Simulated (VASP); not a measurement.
Crystal: Ni3H2.

```
Ni H
1.0
     3.10675    0.00000    0.00000
    -1.55337    2.69052    0.00000
     0.00000    0.00000    4.83359
Ni H
3 2
Cartesian
  0.0000 0.0000 0.0000
  0.0000 1.7937 3.1177
  1.5534 0.8968 1.7159
  0.0000 1.7937 1.1842
  1.5534 0.8968 3.6494
```

| Property | Result |
| --- | --- |
| Program | VASP 6.6.1 |
| Task | relaxation of cell and atoms |
| Functional | PBE |
| Potentials or basis | VASP PAW PBE potentials, release 64 (Ni, H) |
| Cutoff | 600 eV |
| k mesh | 6 × 6 × 4 |
| Occupations | gaussian, width 0.1 eV |
| Spin | no spin polarisation |

At the start: pressure -0.8 GPa; volume 8.08 Å³/atom.

Problem. Where does the relaxation end?

Solution. Over 20 steps the energy falls by 333.4 meV/atom and the volume is 7.31 Å³/atom (-9.6 %); space group P-3m1 (No. 164, to 0.1 Å) before and after.

Step by step:
| step | energy change (eV) | largest force (eV/Å) | pressure (GPa) | volume (Å³) |
| --- | --- | --- | --- | --- |
| 1 | 0.0000 | 1.5121 | -0.85 | 40.40 |
| 2 | -0.2758 | 0.4313 | -2.48 | 40.13 |
| 3 | -0.4230 | 1.2022 | 0.22 | 39.60 |
| 4 | -0.6146 | 1.3617 | 0.39 | 39.40 |
| 5 | -0.8395 | 1.9120 | 8.29 | 38.11 |
| 6 | -1.0650 | 0.9554 | -3.68 | 40.04 |
| 7 | -1.0681 | 0.8938 | -4.51 | 40.23 |
| 8 | -1.2113 | 0.7673 | -2.91 | 39.15 |
| 9 | -1.2576 | 1.3190 | 9.33 | 36.03 |
| 10 | -1.3324 | 0.6556 | 0.84 | 37.75 |
| 11 | -1.3456 | 0.6793 | 3.53 | 37.06 |
| 12 | -1.3467 | 0.6744 | 2.82 | 37.21 |
| 13 | -1.4089 | 0.5742 | -0.71 | 37.63 |
| 14 | -1.4387 | 0.8746 | -4.41 | 38.15 |
| 15 | -1.4780 | 0.8162 | -4.33 | 38.00 |
| 16 | -1.5776 | 0.6405 | -3.74 | 37.57 |
| 17 | -1.6590 | 0.2726 | -0.56 | 36.70 |
| 18 | -1.6596 | 0.3068 | -0.96 | 36.78 |
| 19 | -1.6655 | 0.1675 | -0.27 | 36.66 |
| 20 | -1.6672 | 0.0364 | 0.45 | 36.54 |

Final structure:
```
Ni H
1.0
     2.57769    0.00000    0.00000
    -1.28885    2.23235    0.00000
     0.00000    0.00000    6.35048
Ni H
3 2
Direct
  0.00000 0.00000 0.00000
  0.33333 0.66667 0.65906
  0.66667 0.33333 0.34094
  0.33333 0.66667 0.18078
  0.66667 0.33333 0.81922
```

Caveat: the k points lie up to 0.47 Å⁻¹ apart in the final cell, too coarse for converged energies and pressures of a metal; a cell axis changed by over 15 % at a fixed basis, so the end point is rough.

The PBE cell relaxation behind this (5 atoms in its input) took 9.2 min on one MPI rank of AMD EPYC 7R13 (Zen 3). Command: `mpirun -np 1 vasp_std > vasp.out`. The host was shared with other jobs, which can slow a run.
